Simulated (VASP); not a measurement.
# CaS (Oldhamite) (Fm-3m) in VASP: G0W0 quasiparticle levels with PBE

Aim: the G0W0 quasiparticle levels of CaS (Oldhamite) with PBE.

All numbers are computed with VASP 6.6.1; they aren't measurements. Logs are shortened: lines on timing, memory, paths and dates and some standing lists are left out, and cuts for length are marked.

### 1 The cell of the first run

The structure is cubic, space group Fm-3m (No. 225). The conventional cell has a = 5.686 Å, b = 5.686 Å, c = 5.686 Å, α = 90.00°, β = 90.00°, γ = 90.00°. Within 3.7 Å of Ca (site symmetry m-3m) lie 6 S at 2.84 Å. S (site symmetry m-3m) has 6 Ca at 2.84 Å within 3.7 Å.

### 2 G0W0 quasiparticle levels, PBE

File POSCAR:

```
CaS
1.0
    0.0000000000      2.8430000000      2.8430000000
    2.8430000000      0.0000000000      2.8430000000
    2.8430000000      2.8430000000      0.0000000000
Ca S
1 1
Direct
    0.0000000000      0.0000000000      0.0000000000
    0.5000000000      0.5000000000      0.5000000000
```

File INCAR.step1:

```
SYSTEM = CaS
ALGO = Normal ; EDIFF = 1E-8
ENCUT = 500 ; GGA = PE
ISMEAR = 0 ; LASPH = .True.
LCHARG = .False. ; LREAL = .False.
LWAVE = .True. ; NELM = 80
PREC = Accurate ; SIGMA = 0.01
```

File INCAR.step2:

```
SYSTEM = CaS
ALGO = Exact ; EDIFF = 1E-8
ENCUT = 500 ; GGA = PE
ISMEAR = 0 ; ISTART = 1
LASPH = .True. ; LCHARG = .False.
LOPTICS = .True. ; LREAL = .False.
LWAVE = .True. ; NBANDS = 145
NELM = 1 ; PREC = Accurate
SIGMA = 0.01
```

File INCAR.step3:

```
SYSTEM = CaS
ALGO = EVGW0 ; EDIFF = 1E-8
ENCUT = 500 ; ENCUTGW = 120.0
GGA = PE ; ISMEAR = 0
ISTART = 1 ; LASPH = .True.
LCHARG = .False. ; LREAL = .False.
LWAVE = .False. ; NBANDS = 145
NBANDSGW = 16 ; NELMGW = 1
NOMEGA = 48 ; PREC = Accurate
PRECFOCK = Fast ; SIGMA = 0.01
```

File KPOINTS:

```
k-points
0
Gamma
  6 6 6
  0 0 0
```

Potentials or basis: VASP PAW PBE potentials, release 64 (Ca_sv_GW, S_GW).

Started as:

```
cat potpaw_PBE.64/Ca_sv_GW/POTCAR potpaw_PBE.64/S_GW/POTCAR > POTCAR
cp INCAR.step1 INCAR
mpirun -np 1 vasp_std > vasp.out
cp INCAR.step2 INCAR
mpirun -np 1 vasp_std > vasp.out
cp INCAR.step3 INCAR
mpirun -np 1 vasp_std > vasp.out
```

OUTCAR:

```text
SYSTEM = CaS
   EDIFF = 1E-8
   ENCUT = 500
   ENCUTGW = 120.0
   GGA = PE
   ISMEAR = 0
   ISTART = 1
   LASPH = .True.
   LREAL = .False.
   NELMGW = 1
   PREC = Accurate
   PRECFOCK = Fast

 ion  position               nearest neighbor table
   1  0.000  0.000  0.000-   2 2.84   2 2.84   2 2.84   2 2.84   2 2.84   2 2.84
   2  0.500  0.500  0.500-   1 2.84   1 2.84   1 2.84   1 2.84   1 2.84   1 2.84

  LATTYP: Found a face centered cubic cell.
 ALAT       =     5.6860000000

  Lattice vectors:

 A1 = (   0.0000000000,   2.8430000000,   2.8430000000)
 A2 = (   2.8430000000,   0.0000000000,   2.8430000000)
 A3 = (   2.8430000000,   2.8430000000,   0.0000000000)

Analysis of symmetry for initial positions (statically):
=====================================================================
 Subroutine PRICEL returns:
 Original cell was already a primitive cell.

 Routine SETGRP: Setting up the symmetry group for a
 face centered cubic supercell.

 Subroutine GETGRP returns: Found 48 space group operations
 (whereof 48 operations were pure point group operations)
 out of a pool of 48 trial point group operations.

The static configuration has the point symmetry O_h .

Analysis of symmetry for dynamics (positions and initial velocities):
=====================================================================
 Subroutine PRICEL returns:
 Original cell was already a primitive cell.

 Routine SETGRP: Setting up the symmetry group for a
 face centered cubic supercell.

 Subroutine GETGRP returns: Found 48 space group operations
 (whereof 48 operations were pure point group operations)
 out of a pool of 48 trial point group operations.

The dynamic configuration has the point symmetry O_h .

 Subroutine INISYM returns: Found 48 space group operations
 (whereof 48 operations are pure point group operations),
 and found     1 'primitive' translations

----------------------------------------------------------------------------------------

                                     Primitive cell

  volume of cell :      45.9579

  direct lattice vectors                    reciprocal lattice vectors
     0.000000000  2.843000000  2.843000000    -0.175870559  0.175870559  0.175870559
     2.843000000  0.000000000  2.843000000     0.175870559 -0.175870559  0.175870559
     2.843000000  2.843000000  0.000000000     0.175870559  0.175870559 -0.175870559

  length of vectors
     4.020609158  4.020609158  4.020609158     0.304616744  0.304616744  0.304616744

  position of ions in fractional coordinates (direct lattice)
     0.000000000  0.000000000  0.000000000
     0.500000000  0.500000000  0.500000000

  ion indices of the primitive-cell ions
   primitive index   ion index
                 1           1
                 2           2

----------------------------------------------------------------------------------------

 KPOINTS: k-points

Automatic generation of k-mesh.
 Grid dimensions read from file:
 generate k-points for:    6    6    6

 Generating k-lattice:

  Cartesian coordinates                     Fractional coordinates (reciprocal lattice)
    -0.029311760  0.029311760  0.029311760     0.166666667  0.000000000  0.000000000
     0.029311760 -0.029311760  0.029311760     0.000000000  0.166666667  0.000000000
     0.029311760  0.029311760 -0.029311760     0.000000000  0.000000000  0.166666667

  Length of vectors
     0.050769457  0.050769457  0.050769457

  Shift w.r.t. Gamma in fractional coordinates (k-lattice)
     0.000000000  0.000000000  0.000000000

 Subroutine IBZKPT returns following result:
 ===========================================

 Found     16 irreducible k-points:

 Following reciprocal coordinates:
            Coordinates               Weight
  0.000000  0.000000  0.000000      1.000000
  0.166667  0.000000  0.000000      8.000000
  0.333333  0.000000  0.000000      8.000000
  0.500000  0.000000  0.000000      4.000000
  0.166667  0.166667  0.000000      6.000000
  0.333333  0.166667  0.000000     24.000000
[... 8 lines left out ...]
 -0.333333  0.333333  0.166667     24.000000
 -0.333333  0.500000  0.166667     12.000000
   k-points           NKPTS =     16   k-points in BZ     NKDIM =    216   number of bands    NBANDS=    145
   number of dos      NEDOS =    301   number of ions     NIONS =      2
   total plane-waves  NPLWV =  27000
   dimension x,y,z NGX =    30 NGY =   30 NGZ =   30
   dimension x,y,z NGXF=    60 NGYF=   60 NGZF=   60
   ions per type =               1   1
   NGX,Y,Z   is equivalent  to a cutoff of  12.40, 12.40, 12.40 a.u.
   NGXF,Y,Z  is equivalent  to a cutoff of  24.81, 24.81, 24.81 a.u.
 SYSTEM =  CaS
   PREC   = accura    normal or accurate (medium, high low for compatibility)
   ISTART =      1    job   : 0-new  1-cont  2-samecut
   ICHARG =      0    charge: 1-file 2-atom 10-const
   ISPIN  =      1    spin polarized calculation?
   LNONCOLLINEAR =      F non collinear calculations
   LSORBIT =      F    spin-orbit coupling
   LASPH  =      T    aspherical Exc in radial PAW
   ENCUT  =  500.0 eV  36.75 Ry    6.06 a.u.   7.33  7.33  7.33*2*pi/ulx,y,z
   NELM   =     60;   NELMIN=  2; NELMDL=  0     # of ELM steps
   EDIFF  = 0.1E-07   stopping-criterion for ELM
   LREAL  =      F    real-space projection
   EDIFFG = 0.1E-06   stopping-criterion for IOM
   NSW    =      0    number of steps for IOM
   IBRION =     -1    ionic relax: 0-MD 1-quasi-New 2-CG
   NFREE  =      0    steps in history (QN), initial steepest desc. (CG)
   ISIF   =      0    stress and relaxation
   ISYM   =      3    0-nonsym 1-usesym 2-fastsym
   POTIM  = 0.5000    time-step for ionic-motion
   TEBEG  =    0.0;   TEEND  =   0.0 temperature during run
   PSTRESS=    0.0 pullay stress
   NELECT =      16.0000    total number of electrons
   NUPDOWN=      -1.0000    fix difference up-down
   EMIN   =  10.00;   EMAX   =-10.00  energy-range for DOS
   EFERMI =   0.00;   METHOD = LEGACY
   ISMEAR =     0;   SIGMA  =   0.01  broadening in eV -4-tet -1-fermi 0-gaus
   EFERMI_NEDOS =   21; number of points for ismear=-14 and -15
   IALGO  =     38    algorithm
   IMIX   =      4    mixing-type and parameters
     AMIX     =   0.40;   BMIX     =  1.00
     AMIX_MAG =   1.60;   BMIX_MAG =  1.00
  volume/ion in A,a.u.               =      22.98       155.07
  Fermi-wavevector in a.u.,A,eV,Ry     =   1.151670  2.176340 18.045996  1.326343
  Thomas-Fermi vector in A             =   2.288326
   LORBIT       =      0    0 simple, 1 ext, 2 COOP (PROOUT), +10 PAW based schemes
   GGA     = PE    functional components
   LHFCALC =     T    Hartree Fock is set to
   PRECFOCK=fast      Normal, Fast or Accurate (Low or Medium for compatibility)
   ENCUT4O =  -1.0   cutoff for four orbital integrals eV
   NKREDX  =     1    reduce k-point grid by
   NKREDY  =     1    reduce k-point grid by
   NKREDZ  =     1    reduce k-point grid by
   AEXX    =    1.0000 exact exchange contribution
   HFSCREEN=    0.0000 screening length (either q_TF or 0.3 A-1)
   HFSCREENC=   0.0000 screening length for correlation (either q_TF or 0.3 A-1)
   ENCUTFOCK=  -1.0 apply spherical cutoff to Coloumb kernel
   IVDW    =     0    specifies the selected vdW correction
   LEPSILON=     F    determine dielectric tensor
   LRPA    =     F    only Hartree local field effects (RPA)
   LRPAFORCE           =     F    calculate RPA forces
   ENCUTGW             = 120.0    cutoff for response function in eV
   ENCUTGWSOFT         =  96.0    soft cutoff for Coulomb kernel in GW response function in eV
   ENCUTLF             =  -1.0    cutoff for local field effects
   NELMGW              =     1    number of iterations in solving QP/BSE equation
   NELMHF              =     1    number of iterations in the inner HF iteration
   NKREDLFX            =     1    NKREDLFY  =   1   NKREDLFZ  =   1
 non-spin polarized calculation
 Gauss-broadening in eV      SIGMA  =   0.01
  energy-cutoff  :      500.00
  volume of cell :       45.96
 maximum number of plane-waves:      1211
 NGX is ok and might be reduce to    30
  NGX = 18; NGY = 18; NGZ = 18
   NGX = 15   NGY = 15   NGZ = 15
 maximum number of plane-waves:       144
 NGX is ok and might be reduce to    18

 QP shifts <psi_nk| G(iteration)W_0 |psi_nk>: iteration 1
 for sc-GW calculations column KS-energies equals QP-energies in previous step
 and V_xc(KS)=  KS-energies - (<T + V_ion + V_H > + <T+V_H+V_ion>^1  + <V_x>^1)

 k-point   1 :       0.0000    0.0000    0.0000
  band No.  KS-energies  QP-energies   sigma(KS)   V_xc(KS)     V^pw_x(r,r')   Z            occupation Imag(sigma)

      1     -35.0453     -36.4067     -23.0071     -20.7229     -34.4485       0.5960       2.0000       1.0678
      2     -16.0246     -17.9726     -22.6514     -19.9693     -27.8953       0.7263       2.0000       0.3993
      3     -16.0246     -17.9726     -22.6514     -19.9693     -27.8953       0.7263       2.0000       0.3993
      4     -16.0246     -17.9726     -22.6514     -19.9693     -27.8953       0.7263       2.0000       0.3993
      5      -7.1906      -8.0507     -14.3920     -13.1221     -21.0704       0.6773       2.0000       1.4462
      6       4.1453       3.2305     -14.3739     -13.1771     -16.0703       0.7643       2.0000       0.1575
[... 8 lines left out ...]
     15      15.0170      15.0800      -6.3391      -6.4164      -1.5517       0.8147       0.0000      -0.5751
     16      17.1957      19.1862     -12.0983     -14.6533      -6.2785       0.7791       0.0000      -0.8254

 k-point   2 :       0.1667    0.0000    0.0000
  band No.  KS-energies  QP-energies   sigma(KS)   V_xc(KS)     V^pw_x(r,r')   Z            occupation Imag(sigma)

      1     -35.0422     -36.4050     -23.0087     -20.7271     -34.4515       0.5973       2.0000       1.0702
      2     -16.0679     -17.9775     -22.5554     -19.8830     -27.8385       0.7146       2.0000       0.4294
      3     -16.0278     -17.9730     -22.6441     -19.9638     -27.8885       0.7258       2.0000       0.3984
      4     -16.0278     -17.9730     -22.6441     -19.9638     -27.8885       0.7258       2.0000       0.3984
      5      -7.0042      -7.8637     -14.5737     -13.3101     -21.1657       0.6801       2.0000       1.3996
      6       3.1007       2.1206     -13.5168     -12.2243     -15.3628       0.7583       2.0000       0.1849
[... 8 lines left out ...]
     15      15.0206      16.2090      -9.7474     -11.2933      -4.4682       0.7687       0.0000      -0.5843
     16      16.4859      18.0791     -11.3430     -13.4329      -5.7614       0.7623       0.0000      -0.6866

 k-point   3 :       0.3333    0.0000    0.0000
  band No.  KS-energies  QP-energies   sigma(KS)   V_xc(KS)     V^pw_x(r,r')   Z            occupation Imag(sigma)

      1     -35.0364     -36.4049     -23.0120     -20.7357     -34.4578       0.6012       2.0000       1.0750
      2     -16.1526     -18.0330     -22.3748     -19.7213     -27.7328       0.7086       2.0000       0.4880
      3     -16.0344     -17.9730     -22.6297     -19.9532     -27.8753       0.7243       2.0000       0.3965
      4     -16.0344     -17.9730     -22.6297     -19.9532     -27.8753       0.7243       2.0000       0.3965
      5      -6.6000      -7.4493     -14.9724     -13.7347     -21.3907       0.6862       2.0000       1.3052
      6       1.6503       0.5472     -12.8338     -11.3511     -15.1709       0.7439       2.0000       0.2634
[... 234 lines left out ...]
      1     -35.0307     -36.4169     -23.0167     -20.7441     -34.4634       0.6099       2.0000       1.0809
      2     -16.1427     -18.0407     -22.4264     -19.7494     -27.7498       0.7090       2.0000       0.4630
      3     -16.0930     -18.0152     -22.5443     -19.8481     -27.8102       0.7129       2.0000       0.4181
      4     -16.0616     -17.9824     -22.5832     -19.9039     -27.8444       0.7169       2.0000       0.4088
      5      -6.4293      -7.2512     -15.0476     -13.8565     -21.4391       0.6901       2.0000       1.2747
      6       1.8137       0.7019     -12.9842     -11.4926     -15.3158       0.7454       2.0000       0.2523
[... 8 lines left out ...]
     15      13.4988      14.9211     -11.9325     -13.8465      -6.6953       0.7431       0.0000      -0.3999
     16      14.4904      15.8470     -10.9070     -12.7039      -5.6238       0.7550       0.0000      -0.5051

 k-point  16 :      -0.3333    0.5000    0.1667
  band No.  KS-energies  QP-energies   sigma(KS)   V_xc(KS)     V^pw_x(r,r')   Z            occupation Imag(sigma)

      1     -35.0298     -36.4218     -23.0180     -20.7454     -34.4641       0.6125       2.0000       1.0821
      2     -16.1299     -18.0593     -22.4894     -19.7809     -27.7687       0.7123       2.0000       0.4319
      3     -16.0926     -18.0175     -22.5488     -19.8503     -27.8147       0.7133       2.0000       0.4189
      4     -16.0815     -17.9883     -22.5372     -19.8648     -27.8222       0.7135       2.0000       0.4278
      5      -6.4767      -7.2868     -14.9536     -13.7710     -21.3822       0.6850       2.0000       1.2885
      6       2.0740       0.9465     -13.2715     -11.7672     -15.6065       0.7495       2.0000       0.2372
[... 8 lines left out ...]
     15      14.1479      15.2142     -10.3031     -11.7059      -5.1937       0.7602       0.0000      -0.4760
     16      14.9648      16.6402     -11.5768     -13.8222      -6.0427       0.7461       0.0000      -0.5864
```

Wall time 11 min (1 thread of Intel Xeon 6975P-C (Granite Rapids), shared host); peak memory 0.94 GiB.

Results:

| Item | Value |
| --- | --- |
| Band gap on the k mesh, mean-field level | 2.35 eV, indirect (least direct gap 3.17 eV) |
| Quasiparticle gap | 4.14 eV |
| Least direct quasiparticle gap | 5.05 eV |

Caveat: bands, screening cutoff and mesh are small and nothing is extrapolated, so the quasiparticle values aren't converged. A k mesh can miss the band edges.
